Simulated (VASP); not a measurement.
A run of VASP 6.6.1 is set up as follows.

INCAR

```
PREC = Accurate
ENCUT = 520
EDIFF = 1E-8
ISMEAR = -1
SIGMA = 0.02
LREAL = F
LASPH = T
NELM = 120
ALGO = Normal
ISIF = 2
LWAVE = F
LCHARG = F
GGA = PS
LEFG = T
NBANDS = 19
GGA_COMPAT = F
```

KPOINTS

```
regular mesh
0
Gamma
  8 8 8
```

File POSCAR:

```
CaF2
1.0
    0.0000000000      2.6943366912      2.6943366912
    2.6943366912      0.0000000000      2.6943366912
    2.6943366912      2.6943366912      0.0000000000
Ca F
1 2
Direct
    0.0000000000      0.0000000000      0.0000000000
    0.2500000000      0.2500000000      0.2500000000
    0.7500000000      0.7500000000      0.7500000000
```

Potentials or basis: VASP PAW PBE potentials, release 64 (Ca_sv, F).

Launch:

```console
$ cat potpaw_PBE.64/Ca_sv/POTCAR potpaw_PBE.64/F/POTCAR > POTCAR
$ mpirun -np 1 vasp_std > vasp.out
```

Problem. Predict the band gap on the k mesh.

Solution. 7.33 eV, indirect (least direct gap 7.59 eV).

Problem. Estimate the pressure.

Solution. 1.9 GPa.

Caveat: without QUAD_EFG the Cq values of the log hold for a quadrupole moment of 1 mb, not for the nuclei; the PAW data sets were made with another functional, which shifts forces and pressure a little. A k mesh can miss the band edges.

The VASP run behind this (3 atoms in its input) needed 11 s of wall time on one MPI rank of Intel Xeon 6975P-C (Granite Rapids). The host was shared, so the time is rough.
